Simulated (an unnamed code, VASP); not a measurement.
Two plane-wave programs on Au

INCAR

```
SYSTEM = Au
PREC = Accurate ; ENCUT = 400
EDIFF = 1E-8 ; ISMEAR = -1
SIGMA = 0.05 ; LREAL = .False.
LASPH = .True. ; NELM = 120
ALGO = Normal ; ISIF = 2
LWAVE = .False. ; LCHARG = .False.
LEFG = .True. ; NBANDS = 26
GGA_COMPAT = .False.
```

File KPOINTS:

```
regular mesh
0
Gamma
  18 18 10
  0 0 0
```

POSCAR

```
Au
1.0
    2.9000000000      0.0000000000      0.0000000000
   -1.4500000000      2.5114736710      0.0000000000
    0.0000000000      0.0000000000      4.8800000000
Au
2
Direct
    0.3333333333      0.6666666667      0.7500000000
    0.6666666667      0.3333333333      0.2500000000
```

Input for the unnamed code:

```yaml
crystal:
  lattice:
    - [2.9, 0.0, 0.0]
    - [-1.45, 2.511473671, 0.0]
    - [0.0, 0.0, 4.88]
  atoms:
    - { symbol: Au, position: [0.3333333333, 0.6666666667, 0.75] }
    - { symbol: Au, position: [0.6666666667, 0.3333333333, 0.25] }
kpoints:
  mp_grid: { grid: [18, 18, 10] }
scf:
  occupations: { method: fermi_dirac, width: 0.05 }
hamiltonian:
  xc: lda
  pseudopotentials: { kind: paw }
output:
  forces: true
  stress: true
  populations: true
  efg: { quadrupole_moments_barn: { Au: 0.547 }, contact_densities: true }
```

Alike in both runs: task electric field gradients; functional LDA; k mesh 18 × 18 × 10; occupations fermi-dirac, width 0.05 eV; no spin polarisation.

|  | VASP | unnamed code |
| --- | --- | --- |
| version | VASP 6.6.1 | unnamed code |
| potentials or method | VASP PAW LDA potentials, release 64 (Au_sv_GW) | plane-wave PAW, scalar-relativistic |
| plane-wave cutoff (eV) | 400 | 420 |
| valence electrons in the cell | 38 | 38 |

```tsv
	VASP	unnamed code	unnamed code less VASP
size of Vzz on the site where it differs most (V/Å²)	16.2	10.2	-5.96
```

LDA's correlation is that of Perdew and Zunger in VASP and of Perdew and Wang (1992) in the unnamed code.

Spin-orbit coupling is off throughout.

Time and hardware:

|  | unnamed code | VASP |
| --- | --- | --- |
| wall time | 12 s | not given |
| run on | 1 thread | 1 core |
| processor | Arm Neoverse V1 | Intel Xeon Platinum 8259CL (Skylake/Cascade Lake) |
| launch command | `dft run input.yaml --threads 1 --pin off --max-ram 3072MiB --backend cpu --events-out ev --progress --plain --runs-dir out` | `mpirun -np 1 vasp_std > vasp.out` |

Each run was timed once on a host shared with other jobs, which can slow it. A run may also have computed things that aren't shown. The unnamed code was a development build.
